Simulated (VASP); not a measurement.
Set up this calculation in VASP 6.6.1, as the native input.

- Task: single point
- Functional: PBE
- Potentials or basis: VASP PAW PBE potentials, release 64 (Al, Co)
- Cutoff: 520 eV
- k mesh: 20 × 20 × 20
- Occupations: gaussian, width 0.1 eV
- Spin: no spin polarisation
- Dipole correction: no
- Further INCAR settings: ALGO = Normal; EDIFF = 1e-06; NBANDS = 13

The structure of AlCo lies in POSCAR:

```
AlCo
1.0
    2.8520618926      0.0000000000      0.0000000000
    0.0000000000      2.8520618926      0.0000000000
    0.0000000000      0.0000000000      2.8520618926
Al Co
1 1
Direct
    0.5000000000      0.5000000000      0.5000000000
    0.0000000000      0.0000000000      0.0000000000
```

The input as run:

INCAR

```
PREC = Accurate ; ENCUT = 520
EDIFF = 1E-6 ; ISMEAR = 0
SIGMA = 0.1 ; LREAL = F
LASPH = T ; NELM = 60
ALGO = Normal ; ISIF = 2
LWAVE = F ; LCHARG = T
GGA = PE ; LELF = T
LVHAR = T ; NBANDS = 13
```

KPOINTS

```
Automatic mesh
0
Gamma
  20 20 20
```

Potentials or basis: VASP PAW PBE potentials, release 64 (Al, Co).

Run with:

```console
$ cat potpaw_PBE.64/Al/POTCAR potpaw_PBE.64/Co/POTCAR > POTCAR
$ mpirun -np 1 vasp_std > vasp.out
```

It gave:

```yaml
Pressure: 0.0 GPa
Band_gap_on_the_k_mesh: zero (bands 6 and 7 overlap by 2.63 eV)
```

Caveat: the run has no spin polarisation.

Wall time 110 s on 1 thread of AMD EPYC 7R13, on a shared host, peak memory 0.18 GiB.
